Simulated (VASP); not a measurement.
# ZnCd7S8 (P3m1) in VASP: single point with r2SCAN

Aim: the single point of ZnCd7S8 with r2SCAN.

Program: VASP 6.6.1. These are calculated values, not measurements. Logs are shortened: lines on timing, memory, paths and dates and some standing lists are left out, and cuts for length are marked.

## 1. The cell of the first run

It takes space group P3m1 (No. 156, trigonal). The conventional cell has a = 8.159 Å, b = 8.159 Å, c = 6.646 Å, α = 90.00°, β = 90.00°, γ = 120.00°. Zn (site symmetry 3m) has 4 S at 2.34 to 2.35 Å within 3.1 Å. Cd (site symmetry m) has 4 S at 2.51 to 2.54 Å within 3.3 Å. Within 3.3 Å of Cd (site symmetry m) lie 4 S at 2.51 to 2.53 Å. Within 3.3 Å of Cd (site symmetry 3m) lie 4 S at 2.50 to 2.52 Å. S (site symmetry 3m) has 1 Zn at 2.34 Å and 3 Cd at 2.52 Å within 3.1 Å. Within 3.3 Å of S (site symmetry m) lie 4 Cd at 2.50 to 2.52 Å. S (site symmetry m) has 1 Zn at 2.35 Å and 3 Cd at 2.53 to 2.54 Å within 3.1 Å. Within 3.3 Å of S (site symmetry 3m) lie 4 Cd at 2.51 to 2.52 Å.

## 2. Single point, r2SCAN

Input file POSCAR:

```
ZnCd7S8
1.0
    0.0000000000      0.0000000000     -6.6457370848
    4.0792941635      7.0655447502      0.0000000000
    4.0792941635     -7.0655447502      0.0000000000
Zn Cd S
1 7 8
Direct
    0.0015828154      0.1666666667      0.3333333333
    0.0015798820      0.1688323903      0.8344161952
    0.0015798820      0.6655838048      0.3311676097
    0.0015798820      0.6655838048      0.8344161952
    0.4982501581      0.3297391365      0.6594782731
    0.4982501581      0.3297391365      0.1702608635
    0.5032901947      0.8333333333      0.6666666667
    0.4982501581      0.8405217269      0.1702608635
    0.6499018323      0.1666666667      0.3333333333
    0.6222171757      0.1695429985      0.8347714992
    0.6222171757      0.6652285008      0.3304570015
    0.6222171757      0.6652285008      0.8347714992
    0.1180980318      0.3239841758      0.6479683516
    0.1180980318      0.3239841758      0.1760158242
    0.1247894148      0.8333333333      0.6666666667
    0.1180980318      0.8520316484      0.1760158242
```

Input file INCAR.step1:

```
PREC = Accurate
ENCUT = 550
ISMEAR = 0
SIGMA = 0.02
LREAL = False
LASPH = True
NELM = 120
NBANDS = 86
GGA = PE
ALGO = Normal
EDIFF = 1E-5
LWAVE = True
LCHARG = False
GGA_COMPAT = False
KPAR = 4
```

Input file INCAR.step2:

```
PREC = Accurate
ENCUT = 550
EDIFF = 1E-6
ISMEAR = 0
SIGMA = 0.02
LREAL = False
LASPH = True
NELM = 120
ALGO = Normal
ISIF = 2
LWAVE = False
LCHARG = False
METAGGA = R2SCAN
LMIXTAU = True
NBANDS = 86
ISTART = 1
GGA_COMPAT = False
KPAR = 4
```

Input file KPOINTS:

```
Automatic mesh
0
Gamma
  4 6 6
```

Potentials or basis: VASP PAW PBE potentials, release 64 (Zn, Cd, S).

Run with:

```sh
cat potpaw_PBE.64/Zn/POTCAR potpaw_PBE.64/Cd/POTCAR potpaw_PBE.64/S/POTCAR > POTCAR
cp INCAR.step1 INCAR
mpirun -np 4 vasp_std > vasp.out
cp INCAR.step2 INCAR
mpirun -np 4 vasp_std > vasp.out
```

OUTCAR:

```text
PREC = Accurate
   ENCUT = 550
   EDIFF = 1E-6
   ISMEAR = 0
   LREAL = False
   LASPH = True
   NELM = 120
   ISIF = 2
   METAGGA = R2SCAN
   ISTART = 1

 ion  position               nearest neighbor table
   1  0.002  0.167  0.333-   9 2.34  14 2.35  13 2.35  16 2.35
   2  0.002  0.169  0.834-  15 2.51  10 2.52  14 2.54  13 2.54
   3  0.002  0.666  0.331-  15 2.51  11 2.52  14 2.54  16 2.54
   4  0.002  0.666  0.834-  15 2.51  12 2.52  13 2.54  16 2.54
   5  0.498  0.330  0.659-  10 2.51  12 2.51   9 2.52  13 2.53
   6  0.498  0.330  0.170-  10 2.51  11 2.51   9 2.52  14 2.53
[... 8 lines left out ...]
  15  0.125  0.833  0.667-   4 2.51   3 2.51   2 2.51   7 2.52
  16  0.118  0.852  0.176-   1 2.35   8 2.53   4 2.54   3 2.54

  LATTYP: Found a hexagonal cell.
 ALAT       =     8.1585883270
 C/A-ratio  =     0.8145694841

  Lattice vectors:

 A1 = (   4.0792941635,   7.0655447502,   0.0000000000)
 A2 = (   4.0792941635,  -7.0655447502,   0.0000000000)
 A3 = (   0.0000000000,   0.0000000000,  -6.6457370848)

Analysis of symmetry for initial positions (statically):
=====================================================================
 Subroutine PRICEL returns:
 Original cell was already a primitive cell.

 Routine SETGRP: Setting up the symmetry group for a
 hexagonal supercell.

 Subroutine GETGRP returns: Found  6 space group operations
 (whereof  2 operations were pure point group operations)
 out of a pool of 24 trial point group operations.

The static configuration has the point symmetry C_1h.
 The point group associated with its full space group is C_3v.

Analysis of symmetry for dynamics (positions and initial velocities):
=====================================================================
 Subroutine PRICEL returns:
 Original cell was already a primitive cell.

 Routine SETGRP: Setting up the symmetry group for a
 hexagonal supercell.

 Subroutine GETGRP returns: Found  6 space group operations
 (whereof  2 operations were pure point group operations)
 out of a pool of 24 trial point group operations.

The dynamic configuration has the point symmetry C_1h.
 The point group associated with its full space group is C_3v.

 Subroutine INISYM returns: Found  6 space group operations
 (whereof  2 operations are pure point group operations),
 and found     1 'primitive' translations

[... 126 lines left out ...]
   NFREE  =      0    steps in history (QN), initial steepest desc. (CG)
   ISIF   =      2    stress and relaxation
   ISYM   =      2    0-nonsym 1-usesym 2-fastsym
   POTIM  = 0.5000    time-step for ionic-motion
   TEBEG  =    0.0;   TEEND  =   0.0 temperature during run
   PSTRESS=    0.0 pullay stress
   NELECT =     144.0000    total number of electrons
   NUPDOWN=      -1.0000    fix difference up-down
   EMIN   =  10.00;   EMAX   =-10.00  energy-range for DOS
   EFERMI =   0.00;   METHOD = LEGACY
   ISMEAR =     0;   SIGMA  =   0.02  broadening in eV -4-tet -1-fermi 0-gaus
   EFERMI_NEDOS =   21; number of points for ismear=-14 and -15
   IALGO  =     38    algorithm
   IMIX   =      4    mixing-type and parameters
     AMIX     =   0.40;   BMIX     =  1.00
     AMIX_MAG =   1.60;   BMIX_MAG =  1.00
  volume/ion in A,a.u.               =      23.94       161.58
  Fermi-wavevector in a.u.,A,eV,Ry     =   1.181484  2.232680 18.992422  1.395904
  Thomas-Fermi vector in A             =   2.317756
   LORBIT       =      0    0 simple, 1 ext, 2 COOP (PROOUT), +10 PAW based schemes
   METAGGA = R2SCAN    functional components
   LHFCALC =     F    Hartree Fock is set to
   AEXX    =    0.0000 exact exchange contribution
   IVDW    =     0    specifies the selected vdW correction
   LEPSILON=     F    determine dielectric tensor
   LRPA    =     F    only Hartree local field effects (RPA)
 non-spin polarized calculation
 Gauss-broadening in eV      SIGMA  =   0.02
  energy-cutoff  :      550.00
  volume of cell :      383.09
 maximum number of plane-waves:     11258
 NGX is ok and might be reduce to    54
   NGX = 25   NGY = 31   NGZ = 31

 number of electron     143.9999997 magnetization

 Free energy of the ion-electron system (eV)
  ---------------------------------------------------
  ext. energy  EPLUGINS =         0.00000000
  ---------------------------------------------------
  free energy    TOTEN  =      -226.50603697 eV

  energy without entropy =     -226.50603697  energy(sigma->0) =     -226.50603697

 E-fermi :   1.3124     XC(G=0):  -9.8357

 val. band max:        1.2178374318   @ k =   0.0000   0.0000   0.0000
 cond. band min:       2.9876808833   @ k =   0.0000   0.0000   0.0000
 fundamental gap:      1.7698434515
 Fermi energy:         1.3123908914

 k-point     1 :       0.0000    0.0000    0.0000
  band No.  band energies     occupation
      1     -11.8267      2.00000
      2     -11.3655      2.00000
      3     -11.2914      2.00000
      4     -11.2914      2.00000
      5     -11.2893      2.00000
      6     -11.1530      2.00000
[... 2077 lines left out ...]
     83       6.9942      0.00000
     84       7.1822      0.00000
 [bands above 84 left out]

------------------------ aborting loop because EDIFF is reached ----------------------------------------

  FORCE on cell =-STRESS in cart. coord.  units (eV):
  Direction    XX          YY          ZZ          XY          YZ          ZX
  --------------------------------------------------------------------------------------
  -------------------------------------------------------------------------------------
  Total        4.9865766      4.9865766      4.9335356      0.0000000     -0.0000000      0.0000000
  in kB       20.8549547     20.8549547     20.6331257      0.0000000     -0.0000000      0.0000000
  external PRESSURE =      20.7810117 kB  Pullay stress =       0.0000000 kB

 VOLUME and BASIS-vectors are now :
 -----------------------------------------------------------------------------
  energy-cutoff  :      550.00
  volume of cell :      383.09
      direct lattice vectors                 reciprocal lattice vectors
     0.000000000  0.000000000 -6.645737085     0.000000000  0.000000000 -0.150472399
     4.079294164  7.065544750  0.000000000     0.122570224  0.070765952  0.000000000
     4.079294164 -7.065544750  0.000000000     0.122570224 -0.070765952  0.000000000

 POSITION                                       TOTAL-FORCE (eV/Angst)
 -----------------------------------------------------------------------------------
      2.03965     -1.17759     -0.01052        -0.000000      0.000000      0.004654
      4.09255     -4.70271     -0.01050         0.016562      0.009562     -0.008647
      4.06604      2.36283     -0.01050        -0.016562      0.009562     -0.008647
      6.11894     -1.19289     -0.01050        -0.000000     -0.019124     -0.008647
      4.03531     -2.32979     -3.31124        -0.007653      0.004418      0.011202
      2.03965      1.12680     -3.31124        -0.000000     -0.008837      0.011202
[... 8 lines left out ...]
      6.11894      1.17759     -0.82932        -0.000000      0.000000      0.006223
      4.19371      4.77642     -0.78485         0.068639      0.039629      0.029251
 -----------------------------------------------------------------------------------
    total drift:                                0.000002     -0.000000      0.002594

  FREE ENERGIE OF THE ION-ELECTRON SYSTEM (eV)
  ---------------------------------------------------
  free  energy   TOTEN  =      -226.5060369706 eV

  energy  without entropy=     -226.5060369706  energy(sigma->0) =     -226.50603697
```

OUTCAR.step1:

```text
PREC = Accurate
   ENCUT = 550
   ISMEAR = 0
   LREAL = False
   LASPH = True
[... 2357 lines left out ...]
      4.03531     -2.32979     -3.31124        -0.004390      0.002535      0.017871
      2.03965      1.12680     -3.31124         0.000000     -0.005069      0.017871
[... 8 lines left out ...]
      6.11894      1.17759     -0.82932         0.000000     -0.000000      0.001086
      4.19371      4.77642     -0.78485         0.031035      0.017918      0.015320
 -----------------------------------------------------------------------------------
    total drift:                                0.000002     -0.000000      0.001238

  FREE ENERGIE OF THE ION-ELECTRON SYSTEM (eV)
  ---------------------------------------------------
  free  energy   TOTEN  =       -49.5451627647 eV

  energy  without entropy=      -49.5451627647  energy(sigma->0) =      -49.54516276
```

Run time: 19 min. Hardware: 4 MPI ranks of Oxide Virtual Turin-like, shared host; peak memory 0.98 GiB.

Results:

| Quantity | Value |
| --- | --- |
| Free energy | -226.5060 eV |
| Pressure | 2.1 GPa |
| Largest force | 0.111 eV/Å |
| Band gap on the k mesh | 1.77 eV |

Forces on the atoms (eV/Å):
```
Zn   0.000  0.000  0.005
Cd   0.017  0.010 -0.009
Cd  -0.017  0.010 -0.009
Cd   0.000 -0.019 -0.009
Cd  -0.008  0.004  0.011
Cd   0.000 -0.009  0.011
Cd   0.000  0.000 -0.004
Cd   0.008  0.004  0.011
S    0.000  0.000 -0.111
S    0.008  0.005  0.003
S   -0.008  0.005  0.003
S    0.000 -0.009  0.003
S   -0.069  0.040  0.029
S    0.000 -0.079  0.029
S    0.000  0.000  0.006
S    0.069  0.040  0.029
```

Caveat: the PAW data sets were made with another functional, which shifts forces and pressure a little. A k mesh can miss the band edges.
